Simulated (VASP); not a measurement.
Runs of VASP 6.6.1 on Na. The structure is that of space group P6_3/mmc (No. 194), or close to it. The cells are those of the table. This isn't the form of Na at room conditions, which is bcc.

```tsv
task	cell	cutoff (eV)	gap on the mesh (eV)	pressure (GPa)
relaxation of cell and atoms	relaxed to 10 GPa from a = 3.700, b = 3.700, c = 12.537 Å, angles 90.0, 90.0, 120.0°, 4 atoms	600	none	10.0
single point	a = 3.522, b = 3.522, c = 11.282 Å, angles 90.0, 90.0, 120.0°, 4 atoms	520	none	(a)
single point	a = 3.167, b = 3.167, c = 10.137 Å, angles 90.0, 90.0, 120.0°, 4 atoms	520	none	10.0
relaxation of cell and atoms	relaxed from a = 3.700, b = 3.700, c = 12.537 Å, angles 90.0, 90.0, 120.0°, 4 atoms	600	none	0.0
single point	a = 3.748, b = 3.748, c = 11.958 Å, angles 90.0, 90.0, 120.0°, 4 atoms	520	none	0.0
relaxation of cell and atoms	relaxed to 5 GPa from a = 3.700, b = 3.700, c = 12.537 Å, angles 90.0, 90.0, 120.0°, 4 atoms	600	none	5.0
single point	a = 3.342, b = 3.342, c = 10.701 Å, angles 90.0, 90.0, 120.0°, 4 atoms	520	none	5.0
single point	a = 2.969, b = 2.969, c = 9.499 Å, angles 90.0, 90.0, 120.0°, 4 atoms	520	none	20.1
```

Alike in all rows: level PBEsol; potentials or basis VASP PAW PBE potentials, release 64 (Na_pv); no spin polarisation; k mesh 8 × 8 × 3; smearing fermi-dirac 0.05 eV.

Task: Estimate the missing entries.

Result: (a) 2.0.

Caveats: the PAW data sets were made with another functional, which shifts forces and pressure a little; the cell stands under pressure (at least some runs); the cell is relaxed towards a set pressure, so the run minimises the enthalpy, not the energy (at least some runs).

A gap of «none» marks levels without a gap at the run's occupations.

Wall time of the runs with 4 atoms in the input: PBEsol single point (5 runs), 52 s to 2.6 min each; PBEsol cell relaxation (3 runs), 7.4 to 14 min each. They ran on one MPI rank of Intel Xeon 8259CL. Launch command: `mpirun -np 1 vasp_std > vasp.out`. This isn't a like-for-like benchmark. The hosts were shared with other jobs, which can slow a run.
